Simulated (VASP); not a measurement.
# CrTeS in VASP: a series of runs

CrTeS is run at these levels: PBEsol, LDA; tasks: relaxation of cell and atoms.

All numbers are computed with VASP 6.6.1; they aren't measurements. Logs are shortened: lines on timing, memory, paths and dates and some standing lists are left out, and cuts for length are marked.

### Step 1. The cell of the first run

The cell holds a slab with vacuum, 3 atoms: a = 3.273 Å, b = 3.273 Å, c = 30.550 Å, α = 90.00°, β = 90.00°, γ = 120.00°.

### Step 2. Relaxation of cell and atoms, PBEsol

INCAR reads:

```
  ALGO = Normal
  DIPOL = 0.5 0.5 0.295
  EDIFF = 1E-6
  EDIFFG = -0.005
  ENCUT = 600
  GGA = PS
  IBRION = 2
  IDIPOL = 3
  ISIF = 3
  ISMEAR = -1
  LASPH = T
  LCHARG = F
  LDIPOL = T
  LREAL = F
  LWAVE = F
  NELM = 60
  NSW = 80
  PREC = Accurate
  SIGMA = 0.02
```

KPOINTS reads:

```
k-points
0
Gamma
  12 12 1
```

POSCAR reads:

```
CrTeS
1.0
    3.2732754280      0.0000000000      0.0000000000
   -1.6366377140      2.8347396743      0.0000000000
    0.0000000000      0.0000000000     30.5502276784
Cr S Te
1 1 1
Direct
    0.3333333333      0.6666666667      0.2996104387
    0.6666666667      0.3333333333      0.3440743433
    0.6666666667      0.3333333333      0.2401056855
```

Potentials or basis: VASP PAW PBE potentials, release 64 (Cr_pv, S, Te).

Command:

```bash
cat potpaw_PBE.64/Cr_pv/POTCAR potpaw_PBE.64/S/POTCAR potpaw_PBE.64/Te/POTCAR > POTCAR
mpirun -np 1 vasp_std > vasp.out
```

OUTCAR:

```text
EDIFF = 1E-6
   EDIFFG = -0.005
   ENCUT = 600
   GGA = PS
   IBRION = 2
   ISIF = 3
   ISMEAR = -1
   LASPH = T
   LREAL = F
   NELM = 60
   NSW = 80
   PREC = Accurate

 ion  position               nearest neighbor table
   1  0.333  0.667  0.300-   2 2.33   2 2.33   2 2.33   3 2.62   3 2.62   3 2.62
   2  0.667  0.333  0.344-   1 2.33   1 2.33   1 2.33   3 3.18
   3  0.667  0.333  0.240-   1 2.62   1 2.62   1 2.62   2 3.18

  LATTYP: Found a hexagonal cell.
 ALAT       =     3.2732754280
 C/A-ratio  =     9.3332285505

  Lattice vectors:

 A1 = (   3.2732754280,   0.0000000000,   0.0000000000)
 A2 = (  -1.6366377140,   2.8347396743,   0.0000000000)
 A3 = (   0.0000000000,   0.0000000000,  30.5502276784)

Analysis of symmetry for initial positions (statically):
=====================================================================
 Subroutine PRICEL returns:
 Original cell was already a primitive cell.

 Routine SETGRP: Setting up the symmetry group for a
 hexagonal supercell.

 Subroutine GETGRP returns: Found  6 space group operations
 (whereof  6 operations were pure point group operations)
 out of a pool of 24 trial point group operations.

The static configuration has the point symmetry C_3v.

Analysis of symmetry for dynamics (positions and initial velocities):
=====================================================================
 Subroutine PRICEL returns:
 Original cell was already a primitive cell.

 Routine SETGRP: Setting up the symmetry group for a
 hexagonal supercell.

 Subroutine GETGRP returns: Found  6 space group operations
 (whereof  6 operations were pure point group operations)
 out of a pool of 24 trial point group operations.

The dynamic configuration has the point symmetry C_3v.

 Subroutine INISYM returns: Found  6 space group operations
 (whereof  6 operations are pure point group operations),
 and found     1 'primitive' translations

----------------------------------------------------------------------------------------

                                     Primitive cell

  volume of cell :     283.4720

  direct lattice vectors                    reciprocal lattice vectors
     3.273275428  0.000000000  0.000000000     0.305504386  0.176383040  0.000000000
    -1.636637714  2.834739674  0.000000000     0.000000000  0.352766079  0.000000000
     0.000000000  0.000000000 30.550227678     0.000000000  0.000000000  0.032732980

  length of vectors
     3.273275428  3.273275428 30.550227678     0.352766079  0.352766079  0.032732980

  position of ions in fractional coordinates (direct lattice)
     0.333333333  0.666666667  0.299610439
     0.666666667  0.333333333  0.344074343
     0.666666667  0.333333333  0.240105685

  ion indices of the primitive-cell ions
   primitive index   ion index
                 1           1
                 2           2
                 3           3

----------------------------------------------------------------------------------------

 KPOINTS: k-points

Automatic generation of k-mesh.
 Grid dimensions read from file:
 generate k-points for:   12   12    1

 Generating k-lattice:

  Cartesian coordinates                     Fractional coordinates (reciprocal lattice)
     0.025458699  0.014698587  0.000000000     0.083333333  0.000000000  0.000000000
     0.000000000  0.029397173  0.000000000     0.000000000  0.083333333  0.000000000
     0.000000000  0.000000000  0.032732980     0.000000000  0.000000000  1.000000000

  Length of vectors
     0.029397173  0.029397173  0.032732980

  Shift w.r.t. Gamma in fractional coordinates (k-lattice)
     0.000000000  0.000000000  0.000000000

 Subroutine IBZKPT returns following result:
 ===========================================

 Found     19 irreducible k-points:

 Following reciprocal coordinates:
            Coordinates               Weight
  0.000000  0.000000  0.000000      1.000000
  0.083333  0.000000  0.000000      6.000000
  0.166667  0.000000  0.000000      6.000000
  0.250000  0.000000  0.000000      6.000000
  0.333333  0.000000  0.000000      6.000000
  0.416667  0.000000  0.000000      6.000000
[... 11 lines left out ...]
  0.333333  0.250000  0.000000     12.000000
  0.333333  0.333333  0.000000      2.000000
   k-points           NKPTS =     19   k-points in BZ     NKDIM =     19   number of bands    NBANDS=     16
   number of dos      NEDOS =    301   number of ions     NIONS =      3
   total plane-waves  NPLWV = 196000
   dimension x,y,z NGX =    28 NGY =   28 NGZ =  250
   dimension x,y,z NGXF=    56 NGYF=   56 NGZF=  500
   ions per type =               1   1   1
   NGX,Y,Z   is equivalent  to a cutoff of  14.22, 14.22, 13.60 a.u.
   NGXF,Y,Z  is equivalent  to a cutoff of  28.44, 28.44, 27.21 a.u.
 SYSTEM =  unknown system
   PREC   = accura    normal or accurate (medium, high low for compatibility)
   ISTART =      0    job   : 0-new  1-cont  2-samecut
   ICHARG =      2    charge: 1-file 2-atom 10-const
   ISPIN  =      1    spin polarized calculation?
   LNONCOLLINEAR =      F non collinear calculations
   LSORBIT =      F    spin-orbit coupling
   LASPH  =      T    aspherical Exc in radial PAW
   ENCUT  =  600.0 eV  44.10 Ry    6.64 a.u.   6.54  6.54 61.02*2*pi/ulx,y,z
   NELM   =     60;   NELMIN=  2; NELMDL= -5     # of ELM steps
   EDIFF  = 0.1E-05   stopping-criterion for ELM
   LREAL  =      F    real-space projection
   EDIFFG = -.5E-02   stopping-criterion for IOM
   NSW    =     80    number of steps for IOM
   IBRION =      2    ionic relax: 0-MD 1-quasi-New 2-CG
   NFREE  =      1    steps in history (QN), initial steepest desc. (CG)
   ISIF   =      3    stress and relaxation
   ISYM   =      2    0-nonsym 1-usesym 2-fastsym
   POTIM  = 0.5000    time-step for ionic-motion
   TEBEG  =    0.0;   TEEND  =   0.0 temperature during run
   PSTRESS=    0.0 pullay stress
   NELECT =      24.0000    total number of electrons
   NUPDOWN=      -1.0000    fix difference up-down
   EMIN   =  10.00;   EMAX   =-10.00  energy-range for DOS
   EFERMI =   0.00;   METHOD = LEGACY
   ISMEAR =    -1;   SIGMA  =   0.02  broadening in eV -4-tet -1-fermi 0-gaus
   EFERMI_NEDOS =   21; number of points for ismear=-14 and -15
   IALGO  =     38    algorithm
   IMIX   =      4    mixing-type and parameters
     AMIX     =   0.40;   BMIX     =  1.00
     AMIX_MAG =   1.60;   BMIX_MAG =  1.00
  volume/ion in A,a.u.               =      94.49       637.65
  Fermi-wavevector in a.u.,A,eV,Ry     =   0.718856  1.358441  7.030863  0.516754
  Thomas-Fermi vector in A             =   1.807902
   LORBIT       =      0    0 simple, 1 ext, 2 COOP (PROOUT), +10 PAW based schemes
   GGA     = PS    functional components
   LHFCALC =     F    Hartree Fock is set to
   AEXX    =    0.0000 exact exchange contribution
   IVDW    =     0    specifies the selected vdW correction
   LEPSILON=     F    determine dielectric tensor
   LRPA    =     F    only Hartree local field effects (RPA)
 conjugate gradient relaxation of ions
 non-spin polarized calculation
  energy-cutoff  :      600.00
  volume of cell :      283.47
 maximum number of plane-waves:      9591
 NGX is ok and might be reduce to    28
   NGX = 13   NGY = 13   NGZ =123

--------------------------------------- Ionic step        1  -------------------------------------------

 number of electron      24.0000005 magnetization

 dipolmoment           0.000000      0.000000      0.078136 electrons x Angstroem

 Free energy of the ion-electron system (eV)
  ---------------------------------------------------
  ext. energy  EPLUGINS =         0.00000000
  ---------------------------------------------------
  free energy    TOTEN  =       -19.13537178 eV

  energy without entropy =      -19.13535270  energy(sigma->0) =      -19.13536224

------------------------ aborting loop because EDIFF is reached ----------------------------------------

  FORCE on cell =-STRESS in cart. coord.  units (eV):
  Direction    XX          YY          ZZ          XY          YZ          ZX
  --------------------------------------------------------------------------------------
  -------------------------------------------------------------------------------------
  Total       -1.6669388     -1.6669388     -1.1660063      0.0000000     -0.0000000      0.0000000
  in kB       -9.4215000     -9.4215000     -6.5902411      0.0000000     -0.0000000      0.0000000
  external PRESSURE =      -8.4777471 kB  Pullay stress =       0.0000000 kB

 VOLUME and BASIS-vectors are now :
 -----------------------------------------------------------------------------
  energy-cutoff  :      600.00
  volume of cell :      283.47
      direct lattice vectors                 reciprocal lattice vectors
     3.273275428  0.000000000  0.000000000     0.305504386  0.176383040  0.000000000
    -1.636637714  2.834739674  0.000000000     0.000000000  0.352766079  0.000000000
     0.000000000  0.000000000 30.550227678     0.000000000  0.000000000  0.032732980
[... 223 lines left out ...]
 POSITION                                       TOTAL-FORCE (eV/Angst)
 -----------------------------------------------------------------------------------
     -0.00000      1.85602      9.12230        -0.000000      0.000000     -0.012080
      1.60736      0.92801     10.47508         0.000000     -0.000000      0.007270
      1.60736      0.92801      7.31394         0.000000     -0.000000      0.004810
 -----------------------------------------------------------------------------------
    total drift:                               -0.000000      0.000000      0.001155

  FREE ENERGIE OF THE ION-ELECTRON SYSTEM (eV)
  ---------------------------------------------------
  free  energy   TOTEN  =       -19.1685784589 eV

  energy  without entropy=      -19.1685767570  energy(sigma->0) =      -19.16857761

--------------------------------------- Ionic step        8  -------------------------------------------

 number of electron      23.9999999 magnetization

 dipolmoment           0.000000     -0.000000      0.077065 electrons x Angstroem

 Free energy of the ion-electron system (eV)
  ---------------------------------------------------
  ext. energy  EPLUGINS =         0.00000000
  ---------------------------------------------------
  free energy    TOTEN  =       -19.16858704 eV

  energy without entropy =      -19.16858542  energy(sigma->0) =      -19.16858623

 E-fermi :  -2.1237     XC(G=0):  -2.6467

 val. band max:       -2.3102110242   @ k =   0.0000   0.0000   0.0000
 cond. band min:      -1.9449243962   @ k =   0.3333   0.3333   0.0000
 fundamental gap:      0.3652866279
 Fermi energy:        -2.1236823337

 k-point     1 :       0.0000    0.0000    0.0000
  band No.  band energies     occupation
      1     -45.3537      2.00000
      2     -45.2613      2.00000
      3     -45.2613      2.00000
      4     -16.8088      2.00000
      5     -15.5899      2.00000
      6      -8.1958      2.00000
[... 8 lines left out ...]
     15       1.2555      0.00000
     16       1.5523      0.00000
[... 324 lines left out ...]
 k-point    19 :       0.3333    0.3333    0.0000
  band No.  band energies     occupation
      1     -45.3377      2.00000
      2     -45.3191      2.00000
      3     -45.3101      2.00000
      4     -14.4577      2.00000
      5     -12.7301      2.00000
      6      -7.7034      2.00000
[... 8 lines left out ...]
     15      -0.7058      0.00000
     16       0.7327      0.00000

------------------------ aborting loop because EDIFF is reached ----------------------------------------

 vacuum level on the upper side and lower side of the slab       (xc-potential included)         0.640        -0.891

  FORCE on cell =-STRESS in cart. coord.  units (eV):
  Direction    XX          YY          ZZ          XY          YZ          ZX
  --------------------------------------------------------------------------------------
  -------------------------------------------------------------------------------------
  Total        0.0090813      0.0090813     -0.0140756      0.0000000      0.0000000      0.0000000
  in kB        0.0533827      0.0533827     -0.0827406      0.0000000      0.0000000      0.0000000
  external PRESSURE =       0.0080083 kB  Pullay stress =       0.0000000 kB

 VOLUME and BASIS-vectors are now :
 -----------------------------------------------------------------------------
  energy-cutoff  :      600.00
  volume of cell :      272.56
      direct lattice vectors                 reciprocal lattice vectors
     3.215034827  0.000000000  0.000000000     0.311038621  0.179578232  0.000000000
    -1.607517413  2.784301834 -0.000000000    -0.000000000  0.359156463  0.000000000
     0.000000000 -0.000000000 30.447858950    -0.000000000  0.000000000  0.032843032

 POSITION                                       TOTAL-FORCE (eV/Angst)
 -----------------------------------------------------------------------------------
     -0.00000      1.85620      9.12115         0.000000     -0.000000      0.002219
      1.60752      0.92810     10.47462        -0.000000      0.000000     -0.000883
      1.60752      0.92810      7.31376        -0.000000      0.000000     -0.001336
 -----------------------------------------------------------------------------------
    total drift:                               -0.000000      0.000000     -0.001078

  FREE ENERGIE OF THE ION-ELECTRON SYSTEM (eV)
  ---------------------------------------------------
  free  energy   TOTEN  =       -19.1685870362 eV

  energy  without entropy=      -19.1685854205  energy(sigma->0) =      -19.16858623

 reached required accuracy - stopping structural energy minimisation

 vacuum level on the upper side and lower side of the slab         3.366         1.809
```

It took 8.5 min on 1 thread of Intel Xeon 6975P-C (Granite Rapids), shared host; peak memory 0.56 GiB.

What came out:

```
Free energy                           : -19.1686 eV
Relaxed cell                          : a = 3.215 Å, b = 3.215 Å, c = 30.448 Å, α = 90.00°, β = 90.00°, γ = 120.00°
Space group after relaxing (to 0.1 Å) : P3m1 (No. 156)
Energy gained by relaxing             : 11.1 meV/atom
Ionic steps                           : 8
Band gap on the k mesh                : 0.37 eV (least direct gap 0.83 eV)
```

Forces in eV/Å, atoms in the order of the input:
```
Cr   0.000  0.000  0.002
S    0.000  0.000 -0.001
Te   0.000  0.000 -0.001
```

The path:
```
step  energy change (eV)  largest force (eV/Å)  pressure (GPa)  volume (Å³)
   1              0.0000                0.3700           -0.85       283.47
   2              0.0099                0.8176            1.10       263.44
   3             -0.0302                0.1594           -0.02       273.88
   4             -0.0332                0.0394           -0.01       272.75
   5             -0.0332                0.0452           -0.01       272.68
   6             -0.0332                0.0476            0.00       272.65
   7             -0.0332                0.0121           -0.01       272.52
   8             -0.0332                0.0022            0.00       272.56
```

Final structure:
```yaml
crystal:
  lattice:
    - [3.21503, 0.00000, 0.00000]
    - [-1.60752, 2.78430, 0.00000]
    - [0.00000, 0.00000, 30.44786]
  atoms:
    - { symbol: Cr, position: [0.33333, 0.66667, 0.29957] }
    - { symbol: S, position: [0.66667, 0.33333, 0.34402] }
    - { symbol: Te, position: [0.66667, 0.33333, 0.24021] }
```

Caveat: semilocal functionals underestimate gaps, and a narrow one can read as zero; the PAW data sets were made with another functional, which shifts forces and pressure a little; spin-orbit coupling is left out, which moves the levels of the heavy elements. Spin polarisation is off, so any magnetic state and its effect on volume and gap are missing.

### Step 3. Relaxation of cell and atoms, LDA

INCAR reads:

```
  ALGO = Normal
  DIPOL = 0.5 0.5 0.295
  EDIFF = 1E-6
  EDIFFG = -0.005
  ENCUT = 600
  IBRION = 2
  IDIPOL = 3
  ISIF = 3
  ISMEAR = -1
  LASPH = True
  LCHARG = False
  LDIPOL = True
  LREAL = False
  LWAVE = False
  NELM = 80
  NSW = 80
  PREC = Accurate
  SIGMA = 0.02
```

KPOINTS is that of step 2.

POSCAR is that of step 2.

Potentials or basis: VASP PAW LDA potentials, release 64 (Cr_pv, S, Te).

Command:

```bash
cat potpaw_LDA.64/Cr_pv/POTCAR potpaw_LDA.64/S/POTCAR potpaw_LDA.64/Te/POTCAR > POTCAR
mpirun -np 1 vasp_std > vasp.out
```

Run time: 8.9 min. Hardware: 1 thread of Intel Xeon 6975P-C (Granite Rapids), shared host; peak memory 0.44 GiB.

It converged, with:

- Free energy: -20.0942 eV
- Relaxed cell: a = 3.189 Å, b = 3.189 Å, c = 30.310 Å, α = 90.00°, β = 90.00°, γ = 120.00°
- Space group after relaxing (to 0.1 Å): P3m1 (No. 156)
- Energy gained by relaxing: 26.8 meV/atom
- Ionic steps: 8
- Band gap on the k mesh: 0.39 eV (least direct gap 0.86 eV)

The path:
| step | energy change (eV) | largest force (eV/Å) | pressure (GPa) | volume (Å³) |
| --- | --- | --- | --- | --- |
| 1 | 0.0000 | 0.6298 | -1.34 | 283.47 |
| 2 | 0.0447 | 1.4606 | 2.06 | 252.17 |
| 3 | -0.0748 | 0.2092 | -0.05 | 268.91 |
| 4 | -0.0748 | 0.2286 | -0.03 | 268.63 |
| 5 | -0.0804 | 0.0581 | 0.01 | 266.94 |
| 6 | -0.0804 | 0.0630 | 0.01 | 266.88 |
| 7 | -0.0805 | 0.0204 | -0.01 | 267.02 |
| 8 | -0.0805 | 0.0016 | 0.00 | 266.98 |

Final structure:
```
Cr S Te
1.0
     3.18922    0.00000    0.00000
    -1.59461    2.76194    0.00000
     0.00000    0.00000   30.30957
Cr S Te
1 1 1
Direct
  0.33333 0.66667 0.29955
  0.66667 0.33333 0.34392
  0.66667 0.33333 0.24032
```

Levels at points of the mesh, in eV from the valence-band top:
```tsv
k point	band 9	band 10	band 11	band 12	band 13	band 14	band 15	band 16
(0.00, 0.00, 0.00)	-2.40	-0.92	-0.92	0.00	2.50	2.50	3.59	4.01
(0.50, 0.00, 0.00)	-2.76	-1.97	-0.81	-0.72	0.77	0.86	2.42	3.04
```

Caveat: semilocal functionals underestimate gaps, and a narrow one can read as zero; spin-orbit coupling is left out, which moves the levels of the heavy elements. Spin polarisation is off, so any magnetic state and its effect on volume and gap are missing.
